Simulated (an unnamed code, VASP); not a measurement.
# One calculation of MgS, two programs

INCAR

```
PREC     = Accurate       # precision mode
ENCUT    = 600            # plane-wave cutoff, eV
EDIFF    = 1E-6           # SCF threshold, eV
ISMEAR   = 0              # smearing method
SIGMA    = 0.1            # smearing width, eV
LREAL    = F              # projectors in reciprocal space
LASPH    = T              # aspherical terms in the spheres
NELM     = 100            # most SCF steps
ALGO     = Normal         # electronic algorithm
ISIF     = 3              # what is computed and relaxed
LWAVE    = F              # write WAVECAR
LCHARG   = F              # write CHGCAR
GGA      = PE             # functional
IBRION   = 2              # ionic algorithm
NSW      = 90             # ionic steps
EDIFFG   = -0.04          # ionic threshold
```

The input KPOINTS:

```
Automatic mesh
0
Gamma
  4 4 4
```

POSCAR

```
MgS
1.0
    6.6177663500      0.0000000000      0.0000000000
    0.0000000000      6.6177663500      0.0000000000
    0.0000000000      0.0000000000      3.9085750900
Mg S
4 4
Direct
    0.6823628100      0.6823628100      0.0000000000
    0.8176371900      0.1823628100      0.5000000000
    0.3176371900      0.3176371900      0.0000000000
    0.1823628100      0.8176371900      0.5000000000
    0.8176371900      0.8176371900      0.5000000000
    0.6823628100      0.3176371900      0.0000000000
    0.1823628100      0.1823628100      0.5000000000
    0.3176371900      0.6823628100      0.0000000000
```

Input for the unnamed code:

```yaml
crystal:
  lattice:
    - [6.61776635, 0.0, 0.0]
    - [0.0, 6.61776635, 0.0]
    - [0.0, 0.0, 3.90857509]
  atoms:
    - { symbol: Mg, position: [0.68236281, 0.68236281, 0.0] }
    - { symbol: Mg, position: [0.81763719, 0.18236281, 0.5] }
    - { symbol: Mg, position: [0.31763719, 0.31763719, 0.0] }
    - { symbol: Mg, position: [0.18236281, 0.81763719, 0.5] }
    - { symbol: S, position: [0.81763719, 0.81763719, 0.5] }
    - { symbol: S, position: [0.68236281, 0.31763719, 0.0] }
    - { symbol: S, position: [0.18236281, 0.18236281, 0.5] }
    - { symbol: S, position: [0.31763719, 0.68236281, 0.0] }
basis:
  ecutwfc: 420
kpoints:
  mp_grid: { grid: [4, 4, 4] }
hamiltonian:
  xc: pbe
scf:
  occupations: { method: gaussian, width: 0.1 }
  lower_state_search: "off"
output:
  forces: true
  stress: true
  eigenvalues: true
relax:
  adjacent_minimum: "off"
  f_tol: 0.04
  max_steps: 70
  cell: { stress_tol: 0.4 }
```

Alike in both runs: task relaxation of cell and atoms; functional PBE; k mesh 4 × 4 × 4; occupations gaussian, width 0.1 eV; no spin polarisation.

|  | VASP | unnamed code |
| --- | --- | --- |
| version | VASP 6.6.1 | unnamed code |
| potentials or method | VASP PAW PBE potentials, release 64 (Mg, S) | scalar-relativistic, plane waves, PAW |
| plane-wave cutoff (eV) | 600 | 420 |
| valence electrons in the cell | 32 | 64 |

```csv
,VASP,unnamed code,unnamed code less VASP
"gap on the k mesh at the Fermi level, each at its own relaxed structure (eV)",3.38,3.34,-0.037
relaxed volume (Å³/atom),24.03,24.09,+0.056
relaxed length of the cell vector where the two differ most in proportion (Å),4.062,4.092,+0.0309
```

VASP's potentials hold 32 valence electrons a cell and the unnamed code's 64, so a difference there can come from the potentials and not from the codes.

Run times:

- unnamed code: 20 s of wall time on 1 thread of an AMD EPYC 9R14 (Zen 4), started by `dft run input.yaml --threads 1 --pin off --max-ram 2560MiB --backend cpu --events-out ev --progress --plain --runs-dir out`.

Each run was timed once on a shared host, so it is rough. The unnamed code's time covers its whole relaxation, of 5 steps. The unnamed code was a development build.
